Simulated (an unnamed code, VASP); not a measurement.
Li2S: VASP beside the unnamed code

INCAR

```
  ALGO = Normal
  EDIFF = 1E-6
  ENCUT = 750
  GGA = PS
  GGA_COMPAT = F
  ISIF = 2
  ISMEAR = -1
  LASPH = T
  LCHARG = F
  LREAL = F
  LWAVE = F
  NBANDS = 13
  NELM = 120
  PREC = Accurate
  SIGMA = 0.05
```

File KPOINTS:

```
k-points
0
Gamma
  8 8 8
```

The input POSCAR:

```
Li2S
1.0
    0.0000000000      2.8633382973      2.8633382973
    2.8633382973      0.0000000000      2.8633382973
    2.8633382973      2.8633382973      0.0000000000
S Li
1 2
Direct
    0.0000000000      0.0000000000      0.0000000000
    0.7500000000      0.7500000000      0.7500000000
    0.2500000000      0.2500000000      0.2500000000
```

The input input.yaml:

```yaml
crystal:
  lattice:
    - [0.0, 2.8633382973, 2.8633382973]
    - [2.8633382973, 0.0, 2.8633382973]
    - [2.8633382973, 2.8633382973, 0.0]
  atoms:
    - { symbol: S, position: [0.0, 0.0, 0.0] }
    - { symbol: Li, position: [0.75, 0.75, 0.75] }
    - { symbol: Li, position: [0.25, 0.25, 0.25] }
kpoints:
  mp_grid: { grid: [8, 8, 8] }
scf:
  occupations: { method: fermi_dirac, width: 0.05 }
hamiltonian:
  xc: pbesol
  pseudopotentials: { kind: all_electron, lapw: { basis_error: 0.001 } }
output:
  forces: true
  stress: true
  eigenvalues: true
```

Change from the starting cell: volume scaled by 1.02.

Alike in both runs: task single point; functional PBEsol; k mesh 8 × 8 × 8; occupations fermi-dirac, width 0.05 eV; no spin polarisation.

```csv
,VASP,unnamed code
version,VASP 6.6.1,unnamed code
potentials or method,"VASP PAW PBE potentials, release 64 (S, Li_sv), cutoff 750 eV","all-electron LAPW, scalar-relativistic"
```

VASP gave:

| Item | Value |
| --- | --- |
| gap on the k mesh at the Fermi level (eV) | 3.23 |
| least direct gap on the mesh (eV) | 4.03 |
| pressure (GPa) | -1.6 |

Task: What did the unnamed code give for the same quantities?

Result: gap on the k mesh at the Fermi level (eV): 3.23; least direct gap on the mesh (eV): 4.02; pressure (GPa): -1.5.

VASP's potentials were made for PBE, not for PBEsol. The unnamed code ran all-electron here, and VASP with PAW potentials.

Cost of the runs:

- unnamed code: 0.75 s of wall time on 2 threads of an AMD EPYC 9R45 (Zen 5), started by `dft run input.yaml --threads 2 --pin off --max-ram 8192MiB --backend cpu --events-out ev --progress --plain --runs-dir out`.

Each run was timed once on a host shared with other jobs, which can slow it. A run may also have computed things that aren't shown. The unnamed code was a development build.
